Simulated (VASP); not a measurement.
Input of a VASP 6.6.1 run:

INCAR

```
SYSTEM = Ag
PREC = Accurate
ENCUT = 520
EDIFF = 1E-6
ISMEAR = 0
SIGMA = 0.15
LREAL = .FALSE.
LASPH = .TRUE.
NELM = 100
ALGO = Fast
ISIF = 2
LWAVE = .FALSE.
LCHARG = .TRUE.
GGA = PS
LELF = .TRUE.
LVHAR = .TRUE.
NBANDS = 12
```

The input KPOINTS:

```
Automatic mesh
0
G
  20 20 20
  0 0 0
```

The input POSCAR:

```
Ag
1.0
   -1.5728713000      1.5728713000      1.6970453500
    1.5728713000     -1.5728713000      1.6970453500
    1.5728713000      1.5728713000     -1.6970453500
Ag
1
Direct
    0.0000000000      0.0000000000      0.0000000000
```

Potentials or basis: VASP PAW PBE potentials, release 64 (Ag).

Launch:

```bash
$ cat potpaw_PBE.64/Ag/POTCAR > POTCAR
$ mpirun -np 1 vasp_std > vasp.out
```

Q: Predict the band gap on the k mesh.

A: Zero (an odd number of electrons rules out a gap without spin polarisation).

Q: Predict the pressure.

A: -0.3 GPa.

Stress tensor (GPa, compression positive):
```
-0.77  0.00  0.00
 0.00 -0.77  0.00
 0.00  0.00  0.69
```

Caveat: the cell differs from its parent crystal (strain -0.050 along x and y, +0.025 along z); the PAW data sets were made with another functional, which shifts forces and pressure a little.

Cost: the PBEsol single point behind this took 46 s (wall time) on one MPI rank of Intel Xeon 6975P-C (Granite Rapids). The host was shared with other jobs.
